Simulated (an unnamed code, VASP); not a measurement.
**ZrAl2N3 in VASP and in the unnamed code**

```
Zr Al N
1.0
     3.25008    0.00000    0.00000
    -1.62504    2.81465    0.00000
     0.00000    0.00000    8.07722
Zr Al N
1 2 3
Direct
  0.33333 0.66667 0.67249
  0.00000 0.00000 0.00989
  0.66667 0.33333 0.31838
  0.33333 0.66667 0.94363
  0.66667 0.33333 0.55689
  0.00000 0.00000 0.24871
```

Alike in both runs: functional PBE; k mesh 12 × 12 × 6; occupations gaussian, width 0.1 eV; no spin polarisation.

The unnamed code relaxed the structure, and its values are those at the end. VASP's run is a single point on that final structure, the one shown.

|  | VASP | unnamed code |
| --- | --- | --- |
| version | VASP 6.6.1 | unnamed code |
| potentials or method | VASP PAW PBE potentials, release 64 (Zr_sv, Al, N) | scalar-relativistic, plane waves, PAW |
| plane-wave cutoff (eV) | 520 | 420 |
| valence electrons in the cell | 33 | 33 |

|  | VASP | unnamed code | unnamed code less VASP |
| --- | --- | --- | --- |
| gap on the k mesh at the Fermi level (eV) | none | none | - |
| pressure (GPa) | -0.1 | 0.0 | +0.08 |
| rms of the force components (eV/Å) | 0.011 | 0.002 | -0.0093 |

A gap of «none» marks a metal or a gap that the smearing closes.

How long it took:

- unnamed code: 71 s of wall time on 1 thread of an Intel Xeon Platinum 8259CL (Skylake/Cascade Lake), started by `dft run input.yaml --threads 1 --pin off --max-ram 2560MiB --backend cpu --events-out ev --progress --plain --runs-dir out`.

Each time is that of a single run on a host shared with other jobs, which can slow it. The unnamed code's time covers its whole relaxation, of 4 steps. The unnamed code was a development build.
